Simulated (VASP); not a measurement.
## CaGe3N: single point with PBE

Crystal: CaGe3N.

```xyz
5
Lattice="4.9642 0.0000 0.4287 0.0000 3.9294 0.0000 0.3894 0.0000 5.2221" Properties=species:S:1:pos:R:3 pbc="T T T"
Ca    3.1670    1.9647    2.8742
Ge    0.7568    0.0000    3.6009
Ge    1.1561    1.9647    5.6417
Ge    2.5086    0.0000    0.4205
N    -1.4866    0.0000   -1.6335
```

The cell was generated, and may not be a known phase.

| Quantity | Value |
| --- | --- |
| Program | VASP 6.6.1 |
| Task | single point |
| Functional | PBE |
| Potentials or basis | VASP PAW PBE potentials, release 64 (Ca_sv, Ge_d, N) |
| Cutoff | 520 eV |
| k mesh | 4 × 4 × 4 |
| Occupations | gaussian, width 0.1 eV |
| Spin | no spin polarisation |
| Dipole correction | no |
| Further INCAR settings | ALGO = Normal; EDIFF = 1e-06; NBANDS = 36 |

| Quantity | Value |
| --- | --- |
| Pressure | 0.0 GPa |
| Largest force | 0.065 eV/Å |
| Band gap on the k mesh | zero (an odd number of electrons rules out a gap without spin polarisation) |

Forces on the atoms (eV/Å):
```
Ca  -0.023  0.000 -0.019
Ge  -0.013  0.000 -0.004
Ge  -0.010  0.000 -0.011
Ge   0.010  0.000 -0.020
N    0.037  0.000  0.054
```

Stress tensor (GPa, compression positive):
```
-0.18  0.00  0.18
 0.00  0.11  0.00
 0.18  0.00 -0.05
```

Levels at points of the mesh, in eV from the Fermi level:
| k point | band 25 | band 26 | band 27 | band 28 | band 29 | band 30 | band 31 | band 32 | band 33 | band 34 |
| --- | --- | --- | --- | --- | --- | --- | --- | --- | --- | --- |
| (0.00, 0.00, 0.00) | -3.55 | -2.89 | -1.09 | -0.20 | -0.13 | 1.93 | 2.82 | 3.30 | 4.37 | 4.38 |
| (0.50, 0.00, 0.00) | -2.55 | -2.26 | -1.72 | -0.82 | 1.16 | 1.45 | 2.65 | 3.53 | 4.44 | 4.53 |
| (0.00, 0.50, 0.00) | -2.95 | -2.89 | -1.64 | -0.72 | -0.15 | 0.82 | 1.95 | 2.61 | 3.06 | 4.00 |
| (0.50, 0.50, 0.00) | -3.82 | -1.63 | -1.36 | -1.30 | -0.65 | 0.98 | 1.38 | 2.80 | 3.91 | 5.06 |
| (0.00, 0.00, 0.50) | -2.94 | -2.86 | -0.17 | 0.05 | 1.05 | 1.76 | 2.16 | 3.52 | 4.21 | 4.70 |
| (0.50, 0.00, 0.50) | -2.26 | -2.01 | -0.41 | 0.46 | 0.90 | 1.64 | 2.42 | 3.17 | 3.60 | 3.72 |
| (0.00, 0.50, 0.50) | -3.88 | -2.73 | -1.69 | -0.74 | -0.65 | 1.79 | 2.19 | 3.66 | 4.37 | 4.80 |
| (0.50, 0.50, 0.50) | -4.00 | -2.11 | -1.57 | -1.42 | -0.34 | 2.18 | 3.96 | 4.07 | 4.08 | 4.45 |

Run time: 2.2 min on 1 thread of Intel(R) Xeon(R) Platinum 8259CL CPU @ 2.50GHz (Skylake/Cascade Lake), with other jobs on the host, peak memory 0.27 GiB.

Caveat: the k points lie up to 0.40 Å⁻¹ apart, too coarse for converged energies and pressures of a metal; an odd number of electrons without spin polarisation forces a metal; a magnetic or distorted state may lie lower.
